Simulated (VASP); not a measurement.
# GaSb in VASP: relaxation of the atoms with PBE

Aim: the relaxation of the atoms of GaSb with PBE.

Everything below comes from runs of VASP 6.6.1. Logs are shortened: lines on timing, memory, paths and dates and some standing lists are left out, and cuts for length are marked.

**1. The cell of the first run**

The cell holds a slab with vacuum, 8 atoms: a = 4.394 Å, b = 4.394 Å, c = 25.874 Å, α = 90.00°, β = 90.00°, γ = 90.00°.

**2. Relaxation of the atoms, PBE**

File INCAR:

```
PREC = Accurate ; ENCUT = 520
EDIFF = 1E-7 ; ISMEAR = 0
SIGMA = 0.1 ; LREAL = False
LASPH = True ; NELM = 80
ALGO = Normal ; ISIF = 2
LWAVE = False ; LCHARG = False
LDIPOL = True ; IDIPOL = 3
DIPOL = 0.5 0.5 0.500 ; GGA = PE
IBRION = 2 ; NSW = 80
EDIFFG = -0.02 ; KPAR = 4
```

File KPOINTS:

```
regular mesh
0
Gamma
  8 8 1
```

File POSCAR:

```
GaSb
1.0
    4.3938492945      0.0000000000      0.0000000000
    0.0000000000      4.3938492945      0.0000000000
    0.0000000000      0.0000000000     25.8742222107
Sb Ga
4 4
Direct
    0.0000000000      0.5000000000      0.2898637856
    0.5000000000      0.0000000000      0.4099416224
    0.0000000000      0.5000000000      0.5300194592
    0.5000000000      0.0000000000      0.6500972960
    0.5000000000      0.5000000000      0.3499027040
    0.0000000000      0.0000000000      0.4699805408
    0.5000000000      0.5000000000      0.5900583776
    0.0000000000      0.0000000000      0.7101362144
```

Potentials or basis: VASP PAW PBE potentials, release 64 (Sb, Ga_d).

Run with:

```bash
> cat potpaw_PBE.64/Sb/POTCAR potpaw_PBE.64/Ga_d/POTCAR > POTCAR
> mpirun -np 4 vasp_std > vasp.out
```

OUTCAR:

```text
PREC = Accurate
   ENCUT = 520
   EDIFF = 1E-7
   ISMEAR = 0
   LREAL = False
   LASPH = True
   NELM = 80
   ISIF = 2
   GGA = PE
   IBRION = 2
   NSW = 80
   EDIFFG = -0.02

 ion  position               nearest neighbor table
   1  0.000  0.500  0.290-   5 2.69   5 2.69
   2  0.500  0.000  0.410-   5 2.69   5 2.69   6 2.69   6 2.69
   3  0.000  0.500  0.530-   6 2.69   6 2.69   7 2.69   7 2.69
   4  0.500  0.000  0.650-   7 2.69   7 2.69   8 2.69   8 2.69
   5  0.500  0.500  0.350-   2 2.69   2 2.69   1 2.69   1 2.69
   6  0.000  0.000  0.470-   3 2.69   3 2.69   2 2.69   2 2.69
   7  0.500  0.500  0.590-   4 2.69   4 2.69   3 2.69   3 2.69
   8  0.000  0.000  0.710-   4 2.69   4 2.69

  LATTYP: Found a simple tetragonal cell.
 ALAT       =     4.3938492945
 C/A-ratio  =     5.8887368402

  Lattice vectors:

 A1 = (   4.3938492945,   0.0000000000,   0.0000000000)
 A2 = (   0.0000000000,   4.3938492945,   0.0000000000)
 A3 = (   0.0000000000,   0.0000000000,  25.8742222107)

Analysis of symmetry for initial positions (statically):
=====================================================================
 Subroutine PRICEL returns:
 Original cell was already a primitive cell.

 Routine SETGRP: Setting up the symmetry group for a
 simple tetragonal supercell.

 Subroutine GETGRP returns: Found  4 space group operations
 (whereof  4 operations were pure point group operations)
 out of a pool of 16 trial point group operations.

The static configuration has the point symmetry C_2v.

Analysis of symmetry for dynamics (positions and initial velocities):
=====================================================================
 Subroutine PRICEL returns:
 Original cell was already a primitive cell.

 Routine SETGRP: Setting up the symmetry group for a
 simple tetragonal supercell.

 Subroutine GETGRP returns: Found  4 space group operations
 (whereof  4 operations were pure point group operations)
 out of a pool of 16 trial point group operations.

The dynamic configuration has the point symmetry C_2v.

 Subroutine INISYM returns: Found  4 space group operations
 (whereof  4 operations are pure point group operations),
 and found     1 'primitive' translations

----------------------------------------------------------------------------------------
[... 130 lines left out ...]
   LHFCALC =     F    Hartree Fock is set to
   AEXX    =    0.0000 exact exchange contribution
   IVDW    =     0    specifies the selected vdW correction
   LEPSILON=     F    determine dielectric tensor
   LRPA    =     F    only Hartree local field effects (RPA)
 conjugate gradient relaxation of ions
 non-spin polarized calculation
 Gauss-broadening in eV      SIGMA  =   0.10
  energy-cutoff  :      520.00
  volume of cell :      499.53
 maximum number of plane-waves:     13493
 NGX is ok and might be reduce to    36

 dipolmoment           0.000000      0.000000      0.035805 electrons x Angstroem

--------------------------------------- Ionic step        1  -------------------------------------------

 number of electron      71.9999958 magnetization

 Free energy of the ion-electron system (eV)
  ---------------------------------------------------
  ext. energy  EPLUGINS =         0.00000000
  ---------------------------------------------------
  free energy    TOTEN  =       -26.90926479 eV

  energy without entropy =      -26.88243345  energy(sigma->0) =      -26.89584912

------------------------ aborting loop because EDIFF is reached ----------------------------------------

  FORCE on cell =-STRESS in cart. coord.  units (eV):
  Direction    XX          YY          ZZ          XY          YZ          ZX
  --------------------------------------------------------------------------------------
  -------------------------------------------------------------------------------------
  Total       -0.0235456     -0.8318546      1.1451836      0.0000000      0.0000000      0.0000000
  in kB       -0.0755202     -2.6680896      3.6730606      0.0000000      0.0000000      0.0000000
  external PRESSURE =       0.3098169 kB  Pullay stress =       0.0000000 kB
[... 107 lines left out ...]
  FREE ENERGIE OF THE ION-ELECTRON SYSTEM (eV)
  ---------------------------------------------------
  free  energy   TOTEN  =       -26.9468266342 eV

  energy  without entropy=      -26.9204864517  energy(sigma->0) =      -26.93365654

[... ionic steps 4 to 11 ...]

--------------------------------------- Ionic step       12  -------------------------------------------

 number of electron      71.9999977 magnetization

------------------------ aborting loop because EDIFF is reached ----------------------------------------
[... 79 lines left out ...]
--------------------------------------- Ionic step       14  -------------------------------------------

 number of electron      71.9999969 magnetization

 dipolmoment           0.000000      0.000000     -0.088557 electrons x Angstroem

 Free energy of the ion-electron system (eV)
  ---------------------------------------------------
  ext. energy  EPLUGINS =         0.00000000
  ---------------------------------------------------
  free energy    TOTEN  =       -26.95771444 eV

  energy without entropy =      -26.92851516  energy(sigma->0) =      -26.94311480

 E-fermi :  -0.4737     XC(G=0):  -4.9429

 val. band max:       -0.4797227106   @ k =   0.2500   0.1250   0.0000
 cond. band min:      -0.4523945781   @ k =  -0.1250   0.5000   0.0000
 fundamental gap:      0.0273281324
 Fermi energy:        -0.4737206720

 k-point     1 :       0.0000    0.0000    0.0000
  band No.  band energies     occupation
      1     -15.3026      2.00000
      2     -15.2822      2.00000
      3     -15.2811      2.00000
      4     -15.2566      2.00000
      5     -15.2351      2.00000
      6     -15.1911      2.00000
[... 1093 lines left out ...]
     42       2.0563      0.00000
     43       3.2125      0.00000

 [... further k-points ...]

------------------------ aborting loop because EDIFF is reached ----------------------------------------

 vacuum level on the upper side and lower side of the slab       (xc-potential included)        -0.531         0.287

  FORCE on cell =-STRESS in cart. coord.  units (eV):
  Direction    XX          YY          ZZ          XY          YZ          ZX
  --------------------------------------------------------------------------------------
  -------------------------------------------------------------------------------------
  Total       -0.5896731     -1.4822447      0.0510647      0.0000000      0.0000000      0.0000000
  in kB       -1.8913169     -4.7541498      0.1637849      0.0000000      0.0000000      0.0000000
  external PRESSURE =      -2.1605606 kB  Pullay stress =       0.0000000 kB
[... 23 lines left out ...]
  FREE ENERGIE OF THE ION-ELECTRON SYSTEM (eV)
  ---------------------------------------------------
  free  energy   TOTEN  =       -26.9577144421 eV

  energy  without entropy=      -26.9285151634  energy(sigma->0) =      -26.94311480

 reached required accuracy - stopping structural energy minimisation

 vacuum level on the upper side and lower side of the slab         3.774         4.607
```

CONTCAR:

```text
GaSb
   1.00000000000000
     4.3938492944999998    0.0000000000000000    0.0000000000000000
     0.0000000000000000    4.3938492944999998    0.0000000000000000
     0.0000000000000000    0.0000000000000000   25.8742222107000011
  Sb              Ga
     4     4
Direct
     0.0000000000000000    0.5000000000000000    0.2890838009550345
     0.5000000000000000    0.0000000000000000    0.4093192568354234
     0.0000000000000000    0.5000000000000000    0.5294546510907743
     0.5000000000000000    0.0000000000000000    0.6495897778104873
     0.5000000000000000    0.5000000000000000    0.3479130311081848
     0.0000000000000000    0.0000000000000000    0.4688690083085804
     0.5000000000000000    0.5000000000000000    0.5896699730838588
     0.0000000000000000    0.0000000000000000    0.7161005008076565

  0.00000000E+00  0.00000000E+00  0.00000000E+00
  0.00000000E+00  0.00000000E+00  0.00000000E+00
  0.00000000E+00  0.00000000E+00  0.00000000E+00
  0.00000000E+00  0.00000000E+00  0.00000000E+00
  0.00000000E+00  0.00000000E+00  0.00000000E+00
  0.00000000E+00  0.00000000E+00  0.00000000E+00
  0.00000000E+00  0.00000000E+00  0.00000000E+00
  0.00000000E+00  0.00000000E+00  0.00000000E+00
```

It took 28 min on 4 MPI ranks of Intel Xeon Platinum 8488C (Sapphire Rapids), shared host; peak memory 0.9 GiB.

Results:

```yaml
Free_energy: -26.9577 eV
Energy_gained_by_relaxing: 6.1 meV/atom
Ionic_steps: 14
Largest_force_after_relaxing: 0.018 eV/Å
Band_gap_on_the_k_mesh: zero (bands 36 and 37 overlap by 0.85 eV)
```

Forces on the atoms (eV/Å):
```
Sb   0.000  0.000 -0.011
Sb   0.000  0.000  0.009
Sb   0.000  0.000 -0.006
Sb   0.000  0.000  0.003
Ga   0.000  0.000 -0.007
Ga   0.000  0.000  0.018
Ga   0.000  0.000 -0.006
Ga   0.000  0.000  0.001
```

The path:
```tsv
step	energy change (eV)	largest force (eV/Å)	pressure (GPa)
1	0.0000	0.5524	0.03
2	-0.0252	0.3749	0.01
3	-0.0376	0.1587	-0.02
4	-0.0415	0.1231	-0.04
5	-0.0443	0.1138	-0.08
6	-0.0456	0.0660	-0.09
7	-0.0464	0.0660	-0.13
8	-0.0464	0.0545	-0.13
9	-0.0471	0.0317	-0.13
10	-0.0475	0.0537	-0.16
11	-0.0475	0.0432	-0.16
12	-0.0479	0.0340	-0.17
13	-0.0482	0.0474	-0.20
14	-0.0484	0.0177	-0.22
```

Final structure:
```
Sb Ga
1.0
     4.39385    0.00000    0.00000
     0.00000    4.39385    0.00000
     0.00000    0.00000   25.87422
Sb Ga
4 4
Cartesian
  0.0000 2.1969 7.4798
  2.1969 0.0000 10.5908
  0.0000 2.1969 13.6992
  2.1969 0.0000 16.8076
  2.1969 2.1969 9.0020
  0.0000 0.0000 12.1316
  2.1969 2.1969 15.2573
  0.0000 0.0000 18.5285
```

Caveat: spin-orbit coupling is left out, which moves the levels of the heavy elements.

The gap in the log of VASP goes by the Fermi energy; the results here count the filled bands.